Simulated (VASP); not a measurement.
# ZnAu (Pm-3m) in VASP: notebook

The runs below take ZnAu through single point, with LDA, r2SCAN.

All numbers are computed with VASP 6.6.1; they aren't measurements. Logs are shortened: lines on timing, memory, paths and dates and some standing lists are left out, and cuts for length are marked.

## Step 1: The cell of the first run

It takes space group Pm-3m (No. 221, cubic). Conventional cell: a = 3.095 Å, b = 3.095 Å, c = 3.095 Å, α = 90.00°, β = 90.00°, γ = 90.00°. Au (site symmetry m-3m) has 8 Zn at 2.68 Å and 6 Au at 3.10 Å within 3.5 Å. Within 3.5 Å of Zn (site symmetry m-3m) lie 8 Au at 2.68 Å and 6 Zn at 3.10 Å.

## Step 2: Single point, LDA

Input file INCAR:

```
PREC = Accurate
ENCUT = 520
EDIFF = 1E-6
ISMEAR = -1
SIGMA = 0.1
LREAL = False
LASPH = True
NELM = 80
ALGO = Normal
ISIF = 2
LWAVE = False
LCHARG = True
LELF = True
LVHAR = True
NBANDS = 18
```

Input file KPOINTS:

```
Automatic mesh
0
Gamma
  10 10 10
```

Input file POSCAR:

```
ZnAu
1.0
    3.0954213495      0.0000000000      0.0000000000
    0.0000000000      3.0954213495      0.0000000000
    0.0000000000      0.0000000000      3.0954213495
Au Zn
1 1
Direct
    0.0000000000      0.0000000000      0.0000000000
    0.5000000000      0.5000000000      0.5000000000
```

Potentials or basis: VASP PAW LDA potentials, release 64 (Au, Zn).

Command:

```sh
cat potpaw_LDA.64/Au/POTCAR potpaw_LDA.64/Zn/POTCAR > POTCAR
mpirun -np 1 vasp_std > vasp.out
```

OUTCAR:

```text
PREC = Accurate
   ENCUT = 520
   EDIFF = 1E-6
   ISMEAR = -1
   LREAL = False
   LASPH = True
   NELM = 80
   ISIF = 2

 ion  position               nearest neighbor table
   1  0.000  0.000  0.000-   2 2.68   2 2.68   2 2.68   2 2.68   2 2.68   2 2.68   2 2.68   2 2.68

   2  0.500  0.500  0.500-   1 2.68   1 2.68   1 2.68   1 2.68   1 2.68   1 2.68   1 2.68   1 2.68

  LATTYP: Found a simple cubic cell.
 ALAT       =     3.0954213495

  Lattice vectors:

 A1 = (   3.0954213495,   0.0000000000,   0.0000000000)
 A2 = (   0.0000000000,   3.0954213495,   0.0000000000)
 A3 = (   0.0000000000,   0.0000000000,   3.0954213495)

Analysis of symmetry for initial positions (statically):
=====================================================================
 Subroutine PRICEL returns:
 Original cell was already a primitive cell.

 Routine SETGRP: Setting up the symmetry group for a
 simple cubic supercell.

 Subroutine GETGRP returns: Found 48 space group operations
 (whereof 48 operations were pure point group operations)
 out of a pool of 48 trial point group operations.

The static configuration has the point symmetry O_h .

Analysis of symmetry for dynamics (positions and initial velocities):
=====================================================================
 Subroutine PRICEL returns:
 Original cell was already a primitive cell.

 Routine SETGRP: Setting up the symmetry group for a
 simple cubic supercell.

 Subroutine GETGRP returns: Found 48 space group operations
 (whereof 48 operations were pure point group operations)
 out of a pool of 48 trial point group operations.

The dynamic configuration has the point symmetry O_h .

 Subroutine INISYM returns: Found 48 space group operations
 (whereof 48 operations are pure point group operations),
 and found     1 'primitive' translations

----------------------------------------------------------------------------------------

                                     Primitive cell

  volume of cell :      29.6592

  direct lattice vectors                    reciprocal lattice vectors
     3.095421350  0.000000000  0.000000000     0.323057796  0.000000000  0.000000000
     0.000000000  3.095421350  0.000000000     0.000000000  0.323057796  0.000000000
     0.000000000  0.000000000  3.095421350     0.000000000  0.000000000  0.323057796

  length of vectors
     3.095421350  3.095421350  3.095421350     0.323057796  0.323057796  0.323057796

  position of ions in fractional coordinates (direct lattice)
     0.000000000  0.000000000  0.000000000
     0.500000000  0.500000000  0.500000000

  ion indices of the primitive-cell ions
   primitive index   ion index
                 1           1
                 2           2

----------------------------------------------------------------------------------------

 KPOINTS: Automatic mesh

Automatic generation of k-mesh.
 Grid dimensions read from file:
 generate k-points for:   10   10   10

 Generating k-lattice:

  Cartesian coordinates                     Fractional coordinates (reciprocal lattice)
     0.032305780  0.000000000  0.000000000     0.100000000  0.000000000  0.000000000
     0.000000000  0.032305780  0.000000000     0.000000000  0.100000000  0.000000000
     0.000000000  0.000000000  0.032305780     0.000000000  0.000000000  0.100000000

  Length of vectors
     0.032305780  0.032305780  0.032305780

  Shift w.r.t. Gamma in fractional coordinates (k-lattice)
     0.000000000  0.000000000  0.000000000

 Subroutine IBZKPT returns following result:
 ===========================================

 Found     56 irreducible k-points:

 Following reciprocal coordinates:
            Coordinates               Weight
  0.000000  0.000000  0.000000      1.000000
  0.100000  0.000000  0.000000      6.000000
  0.200000  0.000000  0.000000      6.000000
  0.300000  0.000000  0.000000      6.000000
  0.400000  0.000000  0.000000      6.000000
  0.500000  0.000000  0.000000      3.000000
[... 16 lines left out ...]
  0.200000  0.100000  0.100000     24.000000
  0.300000  0.100000  0.100000     24.000000
 [... further k-points ...]
   k-points           NKPTS =     56   k-points in BZ     NKDIM =     56   number of bands    NBANDS=     18
   number of dos      NEDOS =    301   number of ions     NIONS =      2
   total plane-waves  NPLWV =  13824
   dimension x,y,z NGX =    24 NGY =   24 NGZ =   24
   dimension x,y,z NGXF=    48 NGYF=   48 NGZF=   48
   ions per type =               1   1
   NGX,Y,Z   is equivalent  to a cutoff of  12.89, 12.89, 12.89 a.u.
   NGXF,Y,Z  is equivalent  to a cutoff of  25.78, 25.78, 25.78 a.u.
 SYSTEM =  unknown system
   PREC   = accura    normal or accurate (medium, high low for compatibility)
   ISTART =      0    job   : 0-new  1-cont  2-samecut
   ICHARG =      2    charge: 1-file 2-atom 10-const
   ISPIN  =      1    spin polarized calculation?
   LNONCOLLINEAR =      F non collinear calculations
   LSORBIT =      F    spin-orbit coupling
   LASPH  =      T    aspherical Exc in radial PAW
   ENCUT  =  520.0 eV  38.22 Ry    6.18 a.u.   5.76  5.76  5.76*2*pi/ulx,y,z
   NELM   =     80;   NELMIN=  2; NELMDL= -5     # of ELM steps
   EDIFF  = 0.1E-05   stopping-criterion for ELM
   LREAL  =      F    real-space projection
   EDIFFG = 0.1E-04   stopping-criterion for IOM
   NSW    =      0    number of steps for IOM
   IBRION =     -1    ionic relax: 0-MD 1-quasi-New 2-CG
   NFREE  =      0    steps in history (QN), initial steepest desc. (CG)
   ISIF   =      2    stress and relaxation
   ISYM   =      2    0-nonsym 1-usesym 2-fastsym
   POTIM  = 0.5000    time-step for ionic-motion
   TEBEG  =    0.0;   TEEND  =   0.0 temperature during run
   PSTRESS=    0.0 pullay stress
   NELECT =      23.0000    total number of electrons
   NUPDOWN=      -1.0000    fix difference up-down
   EMIN   =  10.00;   EMAX   =-10.00  energy-range for DOS
   EFERMI =   0.00;   METHOD = LEGACY
   ISMEAR =    -1;   SIGMA  =   0.10  broadening in eV -4-tet -1-fermi 0-gaus
   EFERMI_NEDOS =   21; number of points for ismear=-14 and -15
   IALGO  =     38    algorithm
   IMIX   =      4    mixing-type and parameters
     AMIX     =   0.40;   BMIX     =  1.00
     AMIX_MAG =   1.60;   BMIX_MAG =  1.00
  volume/ion in A,a.u.               =      14.83       100.08
  Fermi-wavevector in a.u.,A,eV,Ry     =   1.504057  2.842256 30.778935  2.262188
  Thomas-Fermi vector in A             =   2.615087
   LORBIT       =      0    0 simple, 1 ext, 2 COOP (PROOUT), +10 PAW based schemes
   GGA     = CA    functional components
   LHFCALC =     F    Hartree Fock is set to
   AEXX    =    0.0000 exact exchange contribution
   IVDW    =     0    specifies the selected vdW correction
   LEPSILON=     F    determine dielectric tensor
   LRPA    =     F    only Hartree local field effects (RPA)
 non-spin polarized calculation
  energy-cutoff  :      520.00
  volume of cell :       29.66
 maximum number of plane-waves:       840
 NGX is ok and might be reduce to    24

 number of electron      22.9999962 magnetization

 Free energy of the ion-electron system (eV)
  ---------------------------------------------------
  ext. energy  EPLUGINS =         0.00000000
  ---------------------------------------------------
  free energy    TOTEN  =        -6.76826074 eV

  energy without entropy =       -6.75414639  energy(sigma->0) =       -6.76120356

 E-fermi :   7.5559     XC(G=0): -12.9604

 val. band max:        7.3839188403   @ k =   0.5000   0.4000   0.3000
 cond. band min:       7.5689669751   @ k =   0.3000   0.1000   0.1000
 fundamental gap:      0.1850481348
 Fermi energy:         7.5559380441

 k-point     1 :       0.0000    0.0000    0.0000
  band No.  band energies     occupation
      1      -3.5983      2.00000
      2      -0.9271      2.00000
      3      -0.9271      2.00000
      4      -0.1313      2.00000
      5      -0.1313      2.00000
      6      -0.1313      2.00000
[... 10 lines left out ...]
     17      20.1168      0.00000
     18      26.0344      0.00000

 k-point     2 :       0.1000    0.0000    0.0000
  band No.  band energies     occupation
      1      -3.4135      2.00000
      2      -0.8823      2.00000
      3      -0.8675      2.00000
      4      -0.1331      2.00000
      5      -0.1331      2.00000
      6      -0.1143      2.00000
[... 10 lines left out ...]
     17      20.9469      0.00000
     18      26.0327      0.00000

 k-point     3 :       0.2000    0.0000    0.0000
  band No.  band energies     occupation
      1      -2.8764      2.00000
      2      -0.7581      2.00000
      3      -0.7137      2.00000
      4      -0.1359      2.00000
      5      -0.1359      2.00000
      6      -0.0690      2.00000
[... 10 lines left out ...]
     17      23.3748      0.00000
     18      25.2912      0.00000

 k-point     4 :       0.3000    0.0000    0.0000
  band No.  band energies     occupation
      1      -2.0478      2.00000
      2      -0.5868      2.00000
      3      -0.5301      2.00000
      4      -0.1352      2.00000
      5      -0.1352      2.00000
      6      -0.0112      2.00000
[... 375 lines left out ...]
      4      -0.1689      2.00000
      5      -0.1689      2.00000
      6      -0.0431      2.00000
[... 10 lines left out ...]
     17      20.8467      0.00000
     18      25.1541      0.00000

 k-point    23 :       0.2000    0.1000    0.1000
  band No.  band energies     occupation
      1      -2.5404      2.00000
      2      -0.6751      2.00000
      3      -0.6290      2.00000
      4      -0.2006      2.00000
      5      -0.1787      2.00000
      6      -0.0113      2.00000
[... 10 lines left out ...]
     17      23.1028      0.00000
     18      23.3126      0.00000

 k-point    24 :       0.3000    0.1000    0.1000
  band No.  band energies     occupation
      1      -1.7754      2.00000
      2      -0.5368      2.00000
      3      -0.4654      2.00000
      4      -0.1891      2.00000
      5      -0.1798      2.00000
      6      -0.0034      2.00000
[... 10 lines left out ...]
     17      20.9920      0.00000
     18      22.8471      0.00000

 [... further k-points ...]

------------------------ aborting loop because EDIFF is reached ----------------------------------------

  FORCE on cell =-STRESS in cart. coord.  units (eV):
  Direction    XX          YY          ZZ          XY          YZ          ZX
  --------------------------------------------------------------------------------------
  -------------------------------------------------------------------------------------
  Total        0.1211446      0.1211446      0.1211446      0.0000000     -0.0000000      0.0000000
  in kB        6.5441814      6.5441814      6.5441814      0.0000000     -0.0000000      0.0000000
  external PRESSURE =       6.5441814 kB  Pullay stress =       0.0000000 kB

 VOLUME and BASIS-vectors are now :
 -----------------------------------------------------------------------------
  energy-cutoff  :      520.00
  volume of cell :       29.66
      direct lattice vectors                 reciprocal lattice vectors
     3.095421350  0.000000000  0.000000000     0.323057796  0.000000000  0.000000000
     0.000000000  3.095421350  0.000000000     0.000000000  0.323057796  0.000000000
     0.000000000  0.000000000  3.095421350     0.000000000  0.000000000  0.323057796

 POSITION                                       TOTAL-FORCE (eV/Angst)
 -----------------------------------------------------------------------------------
      0.00000      0.00000      0.00000         0.000000      0.000000      0.000000
      1.54771      1.54771      1.54771         0.000000      0.000000      0.000000
 -----------------------------------------------------------------------------------
    total drift:                                0.000000      0.000000     -0.000000

  FREE ENERGIE OF THE ION-ELECTRON SYSTEM (eV)
  ---------------------------------------------------
  free  energy   TOTEN  =        -6.7682607363 eV

  energy  without entropy=       -6.7541463903  energy(sigma->0) =       -6.76120356
```

It took 12 s on 1 thread of Intel Xeon 8481C, shared host; peak memory 0.15 GiB.

Results:

- Free energy: -6.7683 eV
- Pressure: 0.7 GPa
- Band gap on the k mesh: zero (an odd number of electrons rules out a gap without spin polarisation)

Levels at points of the mesh, in eV from the Fermi level:
```csv
k point,band 9,band 10,band 11,band 12,band 13,band 14
"(0.00, 0.00, 0.00)",-3.86,-3.86,-3.86,4.96,4.96,4.96
"(0.50, 0.00, 0.00)",-5.18,-5.18,-4.05,-2.42,10.55,11.41
"(0.50, 0.50, 0.00)",-4.22,-3.23,-2.23,-2.23,0.98,2.71
"(0.50, 0.50, 0.50)",-3.18,-3.18,1.36,3.79,3.79,3.79
```

Caveat: spin-orbit coupling is left out, which moves the levels of the heavy elements.

## Step 3: Single point, r2SCAN

This run uses another cell than the first one, of 15.60 Å³/atom.

Input file POSCAR:

```
ZnAu
1.0
    3.1481645300      0.0000000000      0.0000000000
    0.0000000000      3.1481645300      0.0000000000
    0.0000000000      0.0000000000      3.1481645300
Au Zn
1 1
Direct
    0.0000000000      0.0000000000      0.0000000000
    0.5000000000      0.5000000000      0.5000000000
```

Input file INCAR.step1:

```
ALGO     = Normal         # electronic algorithm
EDIFF    = 1E-4           # SCF threshold, eV
ENCUT    = 520            # plane-wave cutoff, eV
GGA      = PE             # functional
ISMEAR   = -1             # smearing method
LASPH    = T              # aspherical terms in the spheres
LCHARG   = F              # write CHGCAR
LREAL    = F              # projectors in reciprocal space
LWAVE    = T              # write WAVECAR
NBANDS   = 18             # bands
NELM     = 60             # most SCF steps
PREC     = Accurate       # precision mode
SIGMA    = 0.1            # smearing width, eV
```

Input file INCAR.step2:

```
ALGO     = Normal         # electronic algorithm
EDIFF    = 1E-6           # SCF threshold, eV
ENCUT    = 520            # plane-wave cutoff, eV
ISIF     = 2              # what is computed and relaxed
ISMEAR   = -1             # smearing method
ISTART   = 1            
LASPH    = T              # aspherical terms in the spheres
LCHARG   = F              # write CHGCAR
LMIXTAU  = T            
LREAL    = F              # projectors in reciprocal space
LWAVE    = F              # write WAVECAR
METAGGA  = R2SCAN         # meta-GGA
NBANDS   = 18             # bands
NELM     = 60             # most SCF steps
PREC     = Accurate       # precision mode
SIGMA    = 0.1            # smearing width, eV
```

Input file KPOINTS:

```
k-points
0
Gamma
  11 11 11
```

Potentials or basis: VASP PAW PBE potentials, release 64 (Au, Zn).

Command:

```sh
cat potpaw_PBE.64/Au/POTCAR potpaw_PBE.64/Zn/POTCAR > POTCAR
cp INCAR.step1 INCAR
mpirun -np 1 vasp_std > vasp.out
cp INCAR.step2 INCAR
mpirun -np 1 vasp_std > vasp.out
```

It took 67 s on 1 thread of Intel Xeon 8481C, shared host; peak memory 0.17 GiB.

The run converged. Its results:

| Quantity | Value |
| --- | --- |
| Free energy | -59.9451 eV |
| Pressure | 0.3 GPa |
| Band gap on the k mesh | zero (an odd number of electrons rules out a gap without spin polarisation) |

Levels at points of the mesh, in eV from the Fermi level:
```tsv
k point	band 8	band 9	band 10	band 11	band 12	band 13	band 14	band 15
(0.00, 0.00, 0.00)	-5.71	-3.96	-3.96	-3.96	5.32	5.32	5.32	9.48
```

Caveat: the PAW data sets were made with another functional, which shifts forces and pressure a little; spin-orbit coupling is left out, which moves the levels of the heavy elements.

## Step 4: Single point, r2SCAN

This run uses another cell than the first one, of 15.60 Å³/atom.

Input file POSCAR:

```
ZnAu
1.0
    3.1481645349      0.0000000000      0.0000000000
    0.0000000000      3.1481645349      0.0000000000
    0.0000000000      0.0000000000      3.1481645349
Au Zn
1 1
Direct
    0.0000000000      0.0000000000      0.0000000000
    0.5000000000      0.5000000000      0.5000000000
```

Input file INCAR.step1:

```
PREC     = Accurate       # precision mode
ENCUT    = 520            # plane-wave cutoff, eV
ISMEAR   = -1             # smearing method
SIGMA    = 0.1            # smearing width, eV
LREAL    = False          # projectors in reciprocal space
LASPH    = True           # aspherical terms in the spheres
NELM     = 60             # most SCF steps
NBANDS   = 18             # bands
GGA      = PE             # functional
ALGO     = Normal         # electronic algorithm
EDIFF    = 1E-4           # SCF threshold, eV
LWAVE    = True           # write WAVECAR
LCHARG   = False          # write CHGCAR
```

Input file INCAR.step2:

```
PREC     = Accurate       # precision mode
ENCUT    = 520            # plane-wave cutoff, eV
EDIFF    = 1E-6           # SCF threshold, eV
ISMEAR   = -1             # smearing method
SIGMA    = 0.1            # smearing width, eV
LREAL    = False          # projectors in reciprocal space
LASPH    = True           # aspherical terms in the spheres
NELM     = 60             # most SCF steps
ALGO     = Normal         # electronic algorithm
ISIF     = 2              # what is computed and relaxed
LWAVE    = False          # write WAVECAR
LCHARG   = False          # write CHGCAR
METAGGA  = R2SCAN         # meta-GGA
LMIXTAU  = True         
NBANDS   = 18             # bands
ISTART   = 1
```

Input file KPOINTS:

```
Automatic mesh
0
Gamma
  10 10 10
```

Command:

```sh
cat potpaw_PBE.64/Au/POTCAR potpaw_PBE.64/Zn/POTCAR > POTCAR
cp INCAR.step1 INCAR
mpirun -np 1 vasp_std > vasp.out
cp INCAR.step2 INCAR
mpirun -np 1 vasp_std > vasp.out
```

Run time: 77 s. Hardware: 1 thread of AMD EPYC 7R13 (Zen 3), shared host; peak memory 0.14 GiB.

It converged, with:

| Property | Result |
| --- | --- |
| Free energy | -59.9452 eV |
| Pressure | 0.3 GPa |
| Band gap on the k mesh | zero (an odd number of electrons rules out a gap without spin polarisation) |

Levels at points of the mesh, in eV from the Fermi level:
```tsv
k point	band 7	band 8	band 9	band 10	band 11	band 12	band 13	band 14	band 15	band 16
(0.00, 0.00, 0.00)	-5.77	-5.77	-4.02	-4.02	-4.02	5.26	5.26	5.26	9.42	12.50
(0.50, 0.00, 0.00)	-6.14	-5.62	-5.23	-5.23	-4.18	-2.58	10.78	11.51	11.51	11.80
(0.50, 0.50, 0.00)	-5.39	-4.39	-4.39	-3.42	-2.06	-2.06	0.79	2.72	11.03	13.33
(0.50, 0.50, 0.50)	-6.79	-6.79	-3.37	-3.37	1.76	3.73	3.84	3.84	3.84	6.17
```

Caveat: the PAW data sets were made with another functional, which shifts forces and pressure a little; spin-orbit coupling is left out, which moves the levels of the heavy elements.

## Step 5: Overview

```tsv
level	potentials or basis	cell	k mesh	gap on the mesh (eV)	pressure (GPa)
LDA	VASP PAW LDA potentials, release 64 (Au, Zn)	a = 3.095 Å, 2 atoms	10 × 10 × 10	none	0.7
r2SCAN	VASP PAW PBE potentials, release 64 (Au, Zn)	a = 3.148 Å, 2 atoms	11 × 11 × 11	none	0.3
r2SCAN	VASP PAW PBE potentials, release 64 (Au, Zn)	a = 3.148 Å, 2 atoms	10 × 10 × 10	none	0.3
```

Alike in all rows: task single point; no spin polarisation; cutoff (eV) 520; smearing fermi-dirac 0.1 eV.

Caveats: spin-orbit coupling is left out, which moves the levels of the heavy elements; the PAW data sets were made with another functional, which shifts forces and pressure a little (at least some runs).

Total energies depend on the potentials used, so only differences within one code and one set of settings carry meaning.

The gap in the log of VASP goes by the Fermi energy; the results here count the filled bands.